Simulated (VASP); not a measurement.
# BN (P6_3mc) in VASP: further runs

The runs below take BN through single point, with r2SCAN.

All numbers are computed with VASP 6.6.1; they aren't measurements. Logs are shortened: lines on timing, memory, paths and dates and some standing lists are left out, and cuts for length are marked.

## 1. The cell of the first run

The structure is hexagonal, space group P6_3mc (No. 186). The conventional cell has a = 2.620 Å, b = 2.620 Å, c = 4.145 Å, α = 90.00°, β = 90.00°, γ = 120.00°. B (site symmetry 3m) has 4 N at 1.55 to 1.60 Å within 2.1 Å. Within 2.1 Å of N (site symmetry 3m) lie 4 B at 1.55 to 1.60 Å.

## 2. Single point, r2SCAN (strain +0.030 along x and y, -0.015 along z)

Input file POSCAR:

```
BN
1.0
    2.6202855191      0.0000000000      0.0000000000
   -1.3101427595      2.2692338247      0.0000000000
    0.0000000000      0.0000000000      4.1446287606
B N
2 2
Direct
    0.6666666667      0.3333333333      0.9997995909
    0.3333333333      0.6666666667      0.4997995909
    0.6666666667      0.3333333333      0.6252004091
    0.3333333333      0.6666666667      0.1252004091
```

Input file INCAR.step1:

```
SYSTEM = BN
ALGO = Normal
EDIFF = 1E-5
ENCUT = 1460
GGA = PE
GGA_COMPAT = .FALSE.
ISMEAR = 0
LASPH = .TRUE.
LCHARG = .FALSE.
LREAL = .FALSE.
LWAVE = .TRUE.
NBANDS = 16
NELM = 120
PREC = Accurate
SIGMA = 0.05
```

Input file INCAR.step2:

```
SYSTEM = BN
ALGO = Normal
EDIFF = 1E-6
ENCUT = 1460
GGA_COMPAT = .FALSE.
ISIF = 2
ISMEAR = 0
ISTART = 1
LASPH = .TRUE.
LCHARG = .TRUE.
LELF = .TRUE.
LMIXTAU = .TRUE.
LREAL = .FALSE.
LVHAR = .TRUE.
LWAVE = .FALSE.
METAGGA = R2SCAN
NBANDS = 16
NELM = 120
PREC = Accurate
SIGMA = 0.05
```

Input file KPOINTS:

```
k-points
0
G
  12 12 6
  0 0 0
```

Potentials or basis: VASP PAW PBE potentials, release 64 (B_h, N_h).

Run with:

```console
$ cat potpaw_PBE.64/B_h/POTCAR potpaw_PBE.64/N_h/POTCAR > POTCAR
$ cp INCAR.step1 INCAR
$ mpirun -np 1 vasp_std > vasp.out
$ cp INCAR.step2 INCAR
$ mpirun -np 1 vasp_std > vasp.out
```

OUTCAR:

```text
SYSTEM = BN
   EDIFF = 1E-6
   ENCUT = 1460
   ISIF = 2
   ISMEAR = 0
   ISTART = 1
   LASPH = .TRUE.
   LREAL = .FALSE.
   METAGGA = R2SCAN
   NELM = 120
   PREC = Accurate

 ion  position               nearest neighbor table
   1  0.667  0.333  1.000-
   2  0.333  0.667  0.500-
   3  0.667  0.333  0.625-
   4  0.333  0.667  0.125-

  LATTYP: Found a hexagonal cell.
 ALAT       =     2.6202855191
 C/A-ratio  =     1.5817470006

  Lattice vectors:

 A1 = (   2.6202855191,   0.0000000000,   0.0000000000)
 A2 = (  -1.3101427595,   2.2692338247,   0.0000000000)
 A3 = (   0.0000000000,   0.0000000000,   4.1446287606)

Analysis of symmetry for initial positions (statically):
=====================================================================
 Subroutine PRICEL returns:
 Original cell was already a primitive cell.

 Routine SETGRP: Setting up the symmetry group for a
 hexagonal supercell.

 Subroutine GETGRP returns: Found 12 space group operations
 (whereof  6 operations were pure point group operations)
 out of a pool of 24 trial point group operations.

The static configuration has the point symmetry C_3v.
 The point group associated with its full space group is C_6v.

Analysis of symmetry for dynamics (positions and initial velocities):
=====================================================================
 Subroutine PRICEL returns:
 Original cell was already a primitive cell.

 Routine SETGRP: Setting up the symmetry group for a
 hexagonal supercell.

 Subroutine GETGRP returns: Found 12 space group operations
 (whereof  6 operations were pure point group operations)
 out of a pool of 24 trial point group operations.

The dynamic configuration has the point symmetry C_3v.
 The point group associated with its full space group is C_6v.

 Subroutine INISYM returns: Found 12 space group operations
 (whereof  6 operations are pure point group operations),
 and found     1 'primitive' translations

----------------------------------------------------------------------------------------

                                     Primitive cell

  volume of cell :      24.6441

  direct lattice vectors                    reciprocal lattice vectors
     2.620285519  0.000000000  0.000000000     0.381637800  0.220338686  0.000000000
    -1.310142759  2.269233825  0.000000000     0.000000000  0.440677373  0.000000000
     0.000000000  0.000000000  4.144628761     0.000000000  0.000000000  0.241276133

  length of vectors
     2.620285519  2.620285519  4.144628761     0.440677373  0.440677373  0.241276133

  position of ions in fractional coordinates (direct lattice)
     0.666666667  0.333333333  0.999799591
     0.333333333  0.666666667  0.499799591
     0.666666667  0.333333333  0.625200409
     0.333333333  0.666666667  0.125200409

  ion indices of the primitive-cell ions
   primitive index   ion index
                 1           1
                 2           2
                 3           3
                 4           4

----------------------------------------------------------------------------------------

 KPOINTS: k-points

Automatic generation of k-mesh.
 Grid dimensions read from file:
 generate k-points for:   12   12    6

 Generating k-lattice:

  Cartesian coordinates                     Fractional coordinates (reciprocal lattice)
     0.031803150  0.018361557  0.000000000     0.083333333  0.000000000  0.000000000
     0.000000000  0.036723114  0.000000000     0.000000000  0.083333333  0.000000000
     0.000000000  0.000000000  0.040212689     0.000000000  0.000000000  0.166666667

  Length of vectors
     0.036723114  0.036723114  0.040212689

  Shift w.r.t. Gamma in fractional coordinates (k-lattice)
     0.000000000  0.000000000  0.000000000

 Subroutine IBZKPT returns following result:
 ===========================================

 Found     76 irreducible k-points:

 Following reciprocal coordinates:
            Coordinates               Weight
  0.000000  0.000000  0.000000      1.000000
  0.083333 -0.000000  0.000000      6.000000
  0.166667  0.000000  0.000000      6.000000
  0.250000  0.000000  0.000000      6.000000
  0.333333 -0.000000  0.000000      6.000000
  0.416667 -0.000000  0.000000      6.000000
[... 16 lines left out ...]
  0.250000  0.000000  0.166667     12.000000
  0.333333 -0.000000  0.166667     12.000000
 [... further k-points ...]
   k-points           NKPTS =     76   k-points in BZ     NKDIM =     76   number of bands    NBANDS=     16
   number of dos      NEDOS =    301   number of ions     NIONS =      4
   total plane-waves  NPLWV =  69984
   dimension x,y,z NGX =    36 NGY =   36 NGZ =   54
   dimension x,y,z NGXF=    72 NGYF=   72 NGZF=  108
   ions per type =               2   2
   NGX,Y,Z   is equivalent  to a cutoff of  22.84, 22.84, 21.66 a.u.
   NGXF,Y,Z  is equivalent  to a cutoff of  45.68, 45.68, 43.32 a.u.
 SYSTEM =  BN
   PREC   = accura    normal or accurate (medium, high low for compatibility)
   ISTART =      1    job   : 0-new  1-cont  2-samecut
   ICHARG =      0    charge: 1-file 2-atom 10-const
   ISPIN  =      1    spin polarized calculation?
   LNONCOLLINEAR =      F non collinear calculations
   LSORBIT =      F    spin-orbit coupling
   LASPH  =      T    aspherical Exc in radial PAW
   ENCUT  = 1460.0 eV 107.31 Ry   10.36 a.u.   8.16  8.16 12.91*2*pi/ulx,y,z
   NELM   =    120;   NELMIN=  2; NELMDL=  0     # of ELM steps
   EDIFF  = 0.1E-05   stopping-criterion for ELM
   LREAL  =      F    real-space projection
   EDIFFG = 0.1E-04   stopping-criterion for IOM
   NSW    =      0    number of steps for IOM
   IBRION =     -1    ionic relax: 0-MD 1-quasi-New 2-CG
   NFREE  =      0    steps in history (QN), initial steepest desc. (CG)
   ISIF   =      2    stress and relaxation
   ISYM   =      2    0-nonsym 1-usesym 2-fastsym
   POTIM  = 0.5000    time-step for ionic-motion
   TEBEG  =    0.0;   TEEND  =   0.0 temperature during run
   PSTRESS=    0.0 pullay stress
   NELECT =      16.0000    total number of electrons
   NUPDOWN=      -1.0000    fix difference up-down
   EMIN   =  10.00;   EMAX   =-10.00  energy-range for DOS
   EFERMI =   0.00;   METHOD = LEGACY
   ISMEAR =     0;   SIGMA  =   0.05  broadening in eV -4-tet -1-fermi 0-gaus
   EFERMI_NEDOS =   21; number of points for ismear=-14 and -15
   IALGO  =     38    algorithm
   IMIX   =      4    mixing-type and parameters
     AMIX     =   0.40;   BMIX     =  1.00
     AMIX_MAG =   1.60;   BMIX_MAG =  1.00
  volume/ion in A,a.u.               =       6.16        41.58
  Fermi-wavevector in a.u.,A,eV,Ry     =   1.417567  2.678814 27.340864  2.009497
  Thomas-Fermi vector in A             =   2.538784
   LORBIT       =      0    0 simple, 1 ext, 2 COOP (PROOUT), +10 PAW based schemes
   METAGGA = R2SCAN    functional components
   LHFCALC =     F    Hartree Fock is set to
   AEXX    =    0.0000 exact exchange contribution
   IVDW    =     0    specifies the selected vdW correction
   LEPSILON=     F    determine dielectric tensor
   LRPA    =     F    only Hartree local field effects (RPA)
 non-spin polarized calculation
 Gauss-broadening in eV      SIGMA  =   0.05
  energy-cutoff  :     1460.00
  volume of cell :       24.64
 maximum number of plane-waves:      3170
 NGX is ok and might be reduce to    36

 number of electron      16.0000000 magnetization

 Free energy of the ion-electron system (eV)
  ---------------------------------------------------
  ext. energy  EPLUGINS =         0.00000000
  ---------------------------------------------------
  free energy    TOTEN  =       -38.18211084 eV

  energy without entropy =      -38.18211084  energy(sigma->0) =      -38.18211084

 E-fermi :   8.7229     XC(G=0): -13.5159

 val. band max:        8.4803495471   @ k =   0.0000   0.0000   0.0000
 cond. band min:      14.4134226525   @ k =   0.3333   0.3333   0.0000
 fundamental gap:      5.9330731054
 Fermi energy:         8.7229169320

 k-point     1 :       0.0000    0.0000    0.0000
  band No.  band energies     occupation
      1     -12.4830      2.00000
      2      -8.0574      2.00000
      3      -2.3134      2.00000
      4       6.0260      2.00000
      5       6.0260      2.00000
      6       8.3017      2.00000
[... 8 lines left out ...]
     15      20.9016      0.00000
     16      25.8788      0.00000

 k-point     2 :       0.0833   -0.0000    0.0000
  band No.  band energies     occupation
      1     -12.3372      2.00000
      2      -7.9543      2.00000
      3      -2.1699      2.00000
      4       5.3428      2.00000
      5       5.7559      2.00000
      6       7.8758      2.00000
[... 8 lines left out ...]
     15      21.3397      0.00000
     16      25.5973      0.00000

 k-point     3 :       0.1667    0.0000    0.0000
  band No.  band energies     occupation
      1     -11.9051      2.00000
      2      -7.6645      2.00000
      3      -1.7451      2.00000
      4       3.7200      2.00000
      5       5.1189      2.00000
      6       6.4983      2.00000
[... 8 lines left out ...]
     15      22.4903      0.00000
     16      24.7093      0.00000

 k-point     4 :       0.2500    0.0000    0.0000
  band No.  band energies     occupation
      1     -11.2063      2.00000
      2      -7.2612      2.00000
      3      -1.0605      2.00000
      4       1.8362      2.00000
      5       4.4022      2.00000
      6       4.7802      2.00000
[... 8 lines left out ...]
     15      24.0023      0.00000
     16      24.4360      0.00000
[... 324 lines left out ...]
 k-point    22 :       0.1667    0.0000    0.1667
  band No.  band energies     occupation
      1     -11.7308      2.00000
      2      -8.2167      2.00000
      3      -0.9359      2.00000
      4       3.8948      2.00000
      5       5.2677      2.00000
      6       5.9612      2.00000
[... 8 lines left out ...]
     15      22.1272      0.00000
     16      24.7953      0.00000

 k-point    23 :       0.2500    0.0000    0.1667
  band No.  band energies     occupation
      1     -11.0380      2.00000
      2      -7.7423      2.00000
      3      -0.4564      2.00000
      4       2.1282      2.00000
      5       4.2431      2.00000
      6       4.5588      2.00000
[... 8 lines left out ...]
     15      23.6272      0.00000
     16      24.7046      0.00000

 k-point    24 :       0.3333   -0.0000    0.1667
  band No.  band energies     occupation
      1     -10.1306      2.00000
      2      -7.2736      2.00000
      3      -0.4814      2.00000
      4       1.2268      2.00000
      5       2.5397      2.00000
      6       3.9587      2.00000
[... 8 lines left out ...]
     15      25.0882      0.00000
     16      25.4730      0.00000

 [... further k-points ...]

------------------------ aborting loop because EDIFF is reached ----------------------------------------

  FORCE on cell =-STRESS in cart. coord.  units (eV):
  Direction    XX          YY          ZZ          XY          YZ          ZX
  --------------------------------------------------------------------------------------
  -------------------------------------------------------------------------------------
  Total       -4.4319768     -4.4319768      1.8490153     -0.0000000     -0.0000000      0.0000000
  in kB     -288.1340307   -288.1340307    120.2091679     -0.0000000     -0.0000000      0.0000000
  external PRESSURE =    -152.0196312 kB  Pullay stress =       0.0000000 kB

 VOLUME and BASIS-vectors are now :
 -----------------------------------------------------------------------------
  energy-cutoff  :     1460.00
  volume of cell :       24.64
      direct lattice vectors                 reciprocal lattice vectors
     2.620285519  0.000000000  0.000000000     0.381637800  0.220338686  0.000000000
    -1.310142759  2.269233825  0.000000000     0.000000000  0.440677373  0.000000000
     0.000000000  0.000000000  4.144628761     0.000000000  0.000000000  0.241276133

 POSITION                                       TOTAL-FORCE (eV/Angst)
 -----------------------------------------------------------------------------------
      1.31014      0.75641      4.14380         0.000000     -0.000000      0.014974
     -0.00000      1.51282      2.07148        -0.000000      0.000000      0.014974
      1.31014      0.75641      2.59122         0.000000      0.000000     -0.014974
     -0.00000      1.51282      0.51891        -0.000000     -0.000000     -0.014974
 -----------------------------------------------------------------------------------
    total drift:                                0.000000      0.000000     -0.006854

  FREE ENERGIE OF THE ION-ELECTRON SYSTEM (eV)
  ---------------------------------------------------
  free  energy   TOTEN  =       -38.1821108397 eV

  energy  without entropy=      -38.1821108397  energy(sigma->0) =      -38.18211084
```

It took 14 min on 1 thread of AMD EPYC 7R43 (Zen 3), shared host; peak memory 0.3 GiB.

What came out:

```yaml
Free_energy: -38.1821 eV
Pressure: -15.2 GPa
Largest_force: 0.015 eV/Å
Band_gap_on_the_k_mesh: 5.93 eV (least direct gap 8.37 eV)
```

Forces on the atoms (eV/Å):
```
B    0.000  0.000  0.015
B    0.000  0.000  0.015
N    0.000  0.000 -0.015
N    0.000  0.000 -0.015
```

Levels at points of the mesh, in eV from the valence-band top:
```csv
k point,band 4,band 5,band 6,band 7,band 8,band 9,band 10,band 11,band 12,band 13
"(0.00, 0.00, 0.00)",-2.45,-2.45,-0.18,0.00,0.00,8.50,8.50,8.77,10.23,10.67
"(0.50, 0.00, 0.00)",-7.51,-7.02,-5.21,-4.41,-1.91,6.66,8.74,10.85,11.63,14.61
"(0.00, 0.00, 0.50)",-5.40,-1.37,-1.37,-1.37,-1.37,9.16,9.16,10.18,10.18,10.18
"(0.50, 0.00, 0.50)",-10.04,-3.84,-3.84,-3.36,-3.36,7.09,7.09,10.74,10.74,14.85
```

Caveat: the cell differs from its parent crystal (strain +0.030 along x and y, -0.015 along z); the stress differs along the axes, from -29 to 12 GPa; the PAW data sets were made with another functional, which shifts forces and pressure a little. A k mesh can miss the band edges.

(Continued in part 2 of 3.)
